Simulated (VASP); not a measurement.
# ZnAu (Cmmm) in VASP: a series of runs

The runs below take ZnAu through single point, with PBEsol.

Everything below comes from runs of VASP 6.6.1. Logs are shortened: lines on timing, memory, paths and dates and some standing lists are left out, and cuts for length are marked.

## 1. The cell of the first run

The structure is orthorhombic, space group Cmmm (No. 65). The conventional cell has a = 4.428 Å, b = 4.473 Å, c = 3.147 Å, α = 90.00°, β = 90.00°, γ = 90.00°. Au (site symmetry mmm) has 8 Zn at 2.72 to 2.73 Å and 6 Au at 3.15 Å within 3.6 Å. Within 3.6 Å of Zn (site symmetry mmm) lie 8 Au at 2.72 to 2.73 Å and 6 Zn at 3.15 Å.

## 2. Single point, PBEsol

INCAR reads:

```
SYSTEM = ZnAu
PREC     = Accurate       ! precision mode
ENCUT    = 500            ! plane-wave cutoff, eV
EDIFF    = 1E-6           ! SCF threshold, eV
ISMEAR   = -1             ! smearing method
SIGMA    = 0.05           ! smearing width, eV
LREAL    = .False.        ! projectors in reciprocal space
LASPH    = .True.         ! aspherical terms in the spheres
NELM     = 120            ! most SCF steps
ALGO     = Normal         ! electronic algorithm
ISIF     = 2              ! what is computed and relaxed
LWAVE    = .False.        ! write WAVECAR
LCHARG   = .False.        ! write CHGCAR
GGA      = PS             ! functional
NBANDS   = 18             ! bands
GGA_COMPAT= .False.
```

KPOINTS reads:

```
Automatic mesh
0
Gamma
  7 7 7
  0 0 0
```

POSCAR reads:

```
ZnAu
1.0
    3.1470000000      0.0157350000      0.0000000000
    0.0157350000      3.1470000000      0.0000000000
    0.0000000000      0.0000000000      3.1470000000
Au Zn
1 1
Direct
    0.0000000000      0.0000000000      0.0000000000
    0.5000000000      0.5000000000      0.5000000000
```

Potentials or basis: VASP PAW PBE potentials, release 64 (Au, Zn).

Started as:

```
> cat potpaw_PBE.64/Au/POTCAR potpaw_PBE.64/Zn/POTCAR > POTCAR
> mpirun -np 1 vasp_std > vasp.out
```

OUTCAR:

```text
SYSTEM = ZnAu
   PREC = Accurate
   ENCUT = 500
   EDIFF = 1E-6
   ISMEAR = -1
   LREAL = .False.
   LASPH = .True.
   NELM = 120
   ISIF = 2
   GGA = PS

 ion  position               nearest neighbor table
   1  0.000  0.000  0.000-   2 2.72   2 2.72   2 2.72   2 2.72   2 2.73   2 2.73   2 2.73   2 2.73

   2  0.500  0.500  0.500-   1 2.72   1 2.72   1 2.72   1 2.72   1 2.73   1 2.73   1 2.73   1 2.73

  LATTYP: Found a base centered orthorhombic cell.
 ALAT       =     4.4282774304
 B/A-ratio  =     1.0100502513
 C/A-ratio  =     0.7106600816

  Lattice vectors:

 A1 = (  -0.0157350000,  -3.1470000000,   0.0000000000)
 A2 = (   3.1470000000,   0.0157350000,   0.0000000000)
 A3 = (   0.0000000000,   0.0000000000,   3.1470000000)

Analysis of symmetry for initial positions (statically):
=====================================================================
 Subroutine PRICEL returns:
 Original cell was already a primitive cell.

 Routine SETGRP: Setting up the symmetry group for a
 base centered orthorhombic supercell.

 Subroutine GETGRP returns: Found  8 space group operations
 (whereof  8 operations were pure point group operations)
 out of a pool of  8 trial point group operations.

The static configuration has the point symmetry D_2h.

Analysis of symmetry for dynamics (positions and initial velocities):
=====================================================================
 Subroutine PRICEL returns:
 Original cell was already a primitive cell.

 Routine SETGRP: Setting up the symmetry group for a
 base centered orthorhombic supercell.

 Subroutine GETGRP returns: Found  8 space group operations
 (whereof  8 operations were pure point group operations)
 out of a pool of  8 trial point group operations.

The dynamic configuration has the point symmetry D_2h.

 Subroutine INISYM returns: Found  8 space group operations
 (whereof  8 operations are pure point group operations),
 and found     1 'primitive' translations

----------------------------------------------------------------------------------------

                                     Primitive cell

  volume of cell :      31.1659

  direct lattice vectors                    reciprocal lattice vectors
     3.147000000  0.015735000  0.000000000     0.317770893 -0.001588854  0.000000000
     0.015735000  3.147000000  0.000000000    -0.001588854  0.317770893  0.000000000
     0.000000000  0.000000000  3.147000000     0.000000000  0.000000000  0.317762949

  length of vectors
     3.147039337  3.147039337  3.147000000     0.317774865  0.317774865  0.317762949

  position of ions in fractional coordinates (direct lattice)
     0.000000000  0.000000000  0.000000000
     0.500000000  0.500000000  0.500000000

  ion indices of the primitive-cell ions
   primitive index   ion index
                 1           1
                 2           2

----------------------------------------------------------------------------------------

 KPOINTS: Automatic mesh

Automatic generation of k-mesh.
 Grid dimensions read from file:
 generate k-points for:    7    7    7

 Generating k-lattice:

  Cartesian coordinates                     Fractional coordinates (reciprocal lattice)
     0.045395842 -0.000226979  0.000000000     0.142857143  0.000000000  0.000000000
    -0.000226979  0.045395842  0.000000000     0.000000000  0.142857143  0.000000000
     0.000000000  0.000000000  0.045394707     0.000000000  0.000000000  0.142857143

  Length of vectors
     0.045396409  0.045396409  0.045394707

  Shift w.r.t. Gamma in fractional coordinates (k-lattice)
     0.000000000  0.000000000  0.000000000

 Subroutine IBZKPT returns following result:
 ===========================================

 Found     64 irreducible k-points:

 Following reciprocal coordinates:
            Coordinates               Weight
  0.000000  0.000000  0.000000      1.000000
  0.142857 -0.000000  0.000000      4.000000
  0.285714 -0.000000  0.000000      4.000000
  0.428571 -0.000000  0.000000      4.000000
  0.142857  0.142857  0.000000      2.000000
  0.285714  0.142857  0.000000      4.000000
[... 16 lines left out ...]
  0.428571  0.142857  0.142857      8.000000
 -0.428571  0.142857  0.142857      8.000000
 [... further k-points ...]
   k-points           NKPTS =     64   k-points in BZ     NKDIM =     64   number of bands    NBANDS=     18
   number of dos      NEDOS =    301   number of ions     NIONS =      2
   total plane-waves  NPLWV =  13824
   dimension x,y,z NGX =    24 NGY =   24 NGZ =   24
   dimension x,y,z NGXF=    48 NGYF=   48 NGZF=   48
   ions per type =               1   1
   NGX,Y,Z   is equivalent  to a cutoff of  12.68, 12.68, 12.68 a.u.
   NGXF,Y,Z  is equivalent  to a cutoff of  25.36, 25.36, 25.36 a.u.
 SYSTEM =  ZnAu
   PREC   = accura    normal or accurate (medium, high low for compatibility)
   ISTART =      0    job   : 0-new  1-cont  2-samecut
   ICHARG =      2    charge: 1-file 2-atom 10-const
   ISPIN  =      1    spin polarized calculation?
   LNONCOLLINEAR =      F non collinear calculations
   LSORBIT =      F    spin-orbit coupling
   LASPH  =      T    aspherical Exc in radial PAW
   ENCUT  =  500.0 eV  36.75 Ry    6.06 a.u.   5.74  5.74  5.74*2*pi/ulx,y,z
   NELM   =    120;   NELMIN=  2; NELMDL= -5     # of ELM steps
   EDIFF  = 0.1E-05   stopping-criterion for ELM
   LREAL  =      F    real-space projection
   EDIFFG = 0.1E-04   stopping-criterion for IOM
   NSW    =      0    number of steps for IOM
   IBRION =     -1    ionic relax: 0-MD 1-quasi-New 2-CG
   NFREE  =      0    steps in history (QN), initial steepest desc. (CG)
   ISIF   =      2    stress and relaxation
   ISYM   =      2    0-nonsym 1-usesym 2-fastsym
   POTIM  = 0.5000    time-step for ionic-motion
   TEBEG  =    0.0;   TEEND  =   0.0 temperature during run
   PSTRESS=    0.0 pullay stress
   NELECT =      23.0000    total number of electrons
   NUPDOWN=      -1.0000    fix difference up-down
   EMIN   =  10.00;   EMAX   =-10.00  energy-range for DOS
   EFERMI =   0.00;   METHOD = LEGACY
   ISMEAR =    -1;   SIGMA  =   0.05  broadening in eV -4-tet -1-fermi 0-gaus
   EFERMI_NEDOS =   21; number of points for ismear=-14 and -15
   IALGO  =     38    algorithm
   IMIX   =      4    mixing-type and parameters
     AMIX     =   0.40;   BMIX     =  1.00
     AMIX_MAG =   1.60;   BMIX_MAG =  1.00
  volume/ion in A,a.u.               =      15.58       105.16
  Fermi-wavevector in a.u.,A,eV,Ry     =   1.479418  2.795695 29.778779  2.188678
  Thomas-Fermi vector in A             =   2.593578
   LORBIT       =      0    0 simple, 1 ext, 2 COOP (PROOUT), +10 PAW based schemes
   GGA     = PS    functional components
   LHFCALC =     F    Hartree Fock is set to
   AEXX    =    0.0000 exact exchange contribution
   IVDW    =     0    specifies the selected vdW correction
   LEPSILON=     F    determine dielectric tensor
   LRPA    =     F    only Hartree local field effects (RPA)
 non-spin polarized calculation
  energy-cutoff  :      500.00
  volume of cell :       31.17
 maximum number of plane-waves:       808
   NGX = 11   NGY = 11   NGZ = 11

 number of electron      22.9999999 magnetization

 Free energy of the ion-electron system (eV)
  ---------------------------------------------------
  ext. energy  EPLUGINS =         0.00000000
  ---------------------------------------------------
  free energy    TOTEN  =        -5.96254144 eV

  energy without entropy =       -5.95599306  energy(sigma->0) =       -5.95926725

 E-fermi :   7.0873     XC(G=0): -12.5361

 val. band max:        7.0870121908   @ k =   0.2857   0.2857   0.4286
 cond. band min:       7.1542930539   @ k =  -0.2857   0.2857   0.4286
 fundamental gap:      0.0672808631
 Fermi energy:         7.0873014437

 k-point     1 :       0.0000    0.0000    0.0000
  band No.  band energies     occupation
      1      -3.7519      2.00000
      2      -1.1888      2.00000
      3      -1.1883      2.00000
      4      -0.5019      2.00000
      5      -0.4866      2.00000
      6      -0.4714      2.00000
[... 10 lines left out ...]
     17      19.0336      0.00000
     18      25.1452      0.00000

 k-point     2 :       0.1429   -0.0000    0.0000
  band No.  band energies     occupation
      1      -3.3924      2.00000
      2      -1.1098      2.00000
      3      -1.0848      2.00000
      4      -0.4950      2.00000
      5      -0.4903      2.00000
      6      -0.4524      2.00000
[... 10 lines left out ...]
     17      20.7571      0.00000
     18      24.8094      0.00000

 k-point     3 :       0.2857   -0.0000    0.0000
  band No.  band energies     occupation
      1      -2.3856      2.00000
      2      -0.9143      2.00000
      3      -0.8584      2.00000
      4      -0.4947      2.00000
      5      -0.4939      2.00000
      6      -0.3881      2.00000
[... 10 lines left out ...]
     17      22.3288      0.00000
     18      22.5750      0.00000

 k-point     4 :       0.4286   -0.0000    0.0000
  band No.  band energies     occupation
      1      -1.0976      2.00000
      2      -0.7313      2.00000
      3      -0.6796      2.00000
      4      -0.4912      2.00000
      5      -0.4910      2.00000
      6      -0.3316      2.00000
[... 375 lines left out ...]
      4      -0.5842      2.00000
      5      -0.5730      2.00000
      6      -0.3849      2.00000
[... 10 lines left out ...]
     17      21.0703      0.00000
     18      21.9792      0.00000

 k-point    23 :       0.4286    0.1429    0.1429
  band No.  band energies     occupation
      1      -1.0824      2.00000
      2      -0.7456      2.00000
      3      -0.7026      2.00000
      4      -0.6010      2.00000
      5      -0.5016      2.00000
      6       0.0775      2.00000
[... 10 lines left out ...]
     17      20.9157      0.00000
     18      21.7873      0.00000

 k-point    24 :      -0.4286    0.1429    0.1429
  band No.  band energies     occupation
      1      -1.0612      2.00000
      2      -0.7475      2.00000
      3      -0.6990      2.00000
      4      -0.5993      2.00000
      5      -0.4996      2.00000
      6       0.0835      2.00000
[... 10 lines left out ...]
     17      20.9650      0.00000
     18      21.8050      0.00000

 [... further k-points ...]

------------------------ aborting loop because EDIFF is reached ----------------------------------------

  FORCE on cell =-STRESS in cart. coord.  units (eV):
  Direction    XX          YY          ZZ          XY          YZ          ZX
  --------------------------------------------------------------------------------------
  -------------------------------------------------------------------------------------
  Total       -0.5024720     -0.5024720     -0.5093356     -0.0304785      0.0000000      0.0000000
  in kB      -25.8311116    -25.8311116    -26.1839533     -1.5668419      0.0000000      0.0000000
  external PRESSURE =     -25.9487255 kB  Pullay stress =       0.0000000 kB

 VOLUME and BASIS-vectors are now :
 -----------------------------------------------------------------------------
  energy-cutoff  :      500.00
  volume of cell :       31.17
      direct lattice vectors                 reciprocal lattice vectors
     3.147000000  0.015735000  0.000000000     0.317770893 -0.001588854  0.000000000
     0.015735000  3.147000000  0.000000000    -0.001588854  0.317770893  0.000000000
     0.000000000  0.000000000  3.147000000     0.000000000  0.000000000  0.317762949

 POSITION                                       TOTAL-FORCE (eV/Angst)
 -----------------------------------------------------------------------------------
      0.00000      0.00000      0.00000         0.000000      0.000000      0.000000
      1.58137      1.58137      1.57350        -0.000000      0.000000      0.000000
 -----------------------------------------------------------------------------------
    total drift:                                0.000000      0.000000     -0.000000

  FREE ENERGIE OF THE ION-ELECTRON SYSTEM (eV)
  ---------------------------------------------------
  free  energy   TOTEN  =        -5.9625414443 eV

  energy  without entropy=       -5.9559930610  energy(sigma->0) =       -5.95926725
```

Run time: 11 s. Hardware: 1 thread of Intel Xeon Platinum 8488C (Sapphire Rapids), shared host; peak memory 0.16 GiB.

What came out:

* Free energy: -5.9625 eV
* Pressure: -2.6 GPa
* Band gap on the k mesh: zero (an odd number of electrons rules out a gap without spin polarisation)

Levels at points of the mesh, in eV from the Fermi level:
| k point | band 7 | band 8 | band 9 | band 10 | band 11 | band 12 | band 13 | band 14 | band 15 | band 16 |
| --- | --- | --- | --- | --- | --- | --- | --- | --- | --- | --- |
| (0.00, 0.00, 0.00) | -5.59 | -5.59 | -3.91 | -3.91 | -3.90 | 4.75 | 4.78 | 4.81 | 8.65 | 11.95 |

Caveat: the PAW data sets were made with another functional, which shifts forces and pressure a little; spin-orbit coupling is left out, which moves the levels of the heavy elements.

[end of part 1 of 2]

The gap in the log of VASP goes by the Fermi energy; the results here count the filled bands.